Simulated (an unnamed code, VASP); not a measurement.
# BaTe: VASP beside the unnamed code

POSCAR

```
BaTe
1.0
    0.0000000000      3.5780771800      3.5780771800
    3.5780771800      0.0000000000      3.5780771800
    3.5780771800      3.5780771800      0.0000000000
Ba Te
1 1
Direct
    0.0000000000      0.0000000000      0.0000000000
    0.5000000000      0.5000000000      0.5000000000
```

File INCAR.step1:

```
SYSTEM = BaTe
ALGO = Normal
EDIFF = 1E-4
ENCUT = 520
GGA = PE
ISMEAR = -1
LASPH = .TRUE.
LCHARG = .FALSE.
LREAL = .FALSE.
LWAVE = .TRUE.
NELM = 100
PREC = Accurate
SIGMA = 0.02
```

INCAR.step2

```
SYSTEM = BaTe
ALGO = Normal
EDIFF = 1E-6
EDIFFG = -0.01
ENCUT = 520
IBRION = 2
ISIF = 2
ISMEAR = -1
ISTART = 1
LASPH = .TRUE.
LCHARG = .FALSE.
LMIXTAU = .TRUE.
LREAL = .FALSE.
LWAVE = .FALSE.
METAGGA = R2SCAN
NELM = 100
NSW = 50
PREC = Accurate
SIGMA = 0.02
```

File KPOINTS:

```
k-points
0
G
  8 8 8
  0 0 0
```

Input for the unnamed code:

```yaml
crystal:
  lattice:
    - [0.0, 3.57807718, 3.57807718]
    - [3.57807718, 0.0, 3.57807718]
    - [3.57807718, 3.57807718, 0.0]
  atoms:
    - { symbol: Ba, position: [0.0, 0.0, 0.0] }
    - { symbol: Te, position: [0.5, 0.5, 0.5] }
  symmetry: { tolerance: 0.0003 }
hamiltonian:
  xc: r2scan
  pseudopotentials: { kind: paw, paw: { folder: soft_1 } }
basis:
  ecutwfc: 500
magnetization:
  spin_polarized: false
scf:
  occupations: { method: fermi_dirac, width: 0.02 }
kpoints:
  mp_grid: { grid: [8, 8, 8], shift: [0, 0, 0] }
  band_path:
    path:
      - [0.0, 0.0, 0.0]
      - [0.5, 0.0, 0.5]
      - [0.625, 0.25, 0.625]
      - [0.375, 0.375, 0.75]
      - [0.0, 0.0, 0.0]
      - [0.5, 0.5, 0.5]
      - [0.5, 0.25, 0.75]
      - [0.5, 0.0, 0.5]
    npoints: 10
output:
  forces: true
  stress: true
  eigenvalues: true
  write_potential: true
  elf: true
  volumetric_format: npy
  dos: { e_range: [-12, 8], de: 0.05 }
relax:
  max_steps: 30
```

Alike in both runs: task relaxation of the atoms; functional r2SCAN; k mesh 8 × 8 × 8; occupations fermi-dirac, width 0.02 eV; no spin polarisation.

|  | VASP | unnamed code |
| --- | --- | --- |
| version | VASP 6.6.1 | unnamed code |
| potentials or method | VASP PAW PBE potentials, release 64 (Ba_sv, Te) | PAW plane waves |
| plane-wave cutoff (eV) | 520 | 500 |
| valence electrons in the cell | 16 | 26 |

```tsv
	VASP	unnamed code	unnamed code less VASP
gap on the k mesh at the Fermi level, each at its own relaxed structure (eV)	2.01	2.07	+0.066
```

VASP's potentials were made for PBE, not for r2SCAN. VASP's potentials hold 16 valence electrons a cell and the unnamed code's 26, so a difference there can come from the potentials and not from the codes. The unnamed code's warnings: stress scf threshold loose.

Neither program's run includes spin-orbit coupling. Noted on VASP's run: the relaxation stopped at its first step, so nothing moved.

How long it took:

- unnamed code: 5.5 s of wall time on 2 threads of an Intel Xeon 6975P-C (Granite Rapids), started by `dft run input.yaml --threads 2 --pin off --max-ram 5632MiB --backend cpu --events-out ev --progress --plain --runs-dir out`.

Each run was timed once on a shared host, so it is rough. The unnamed code's time covers its whole relaxation. The unnamed code was a development build. These times show the scale of the cost.
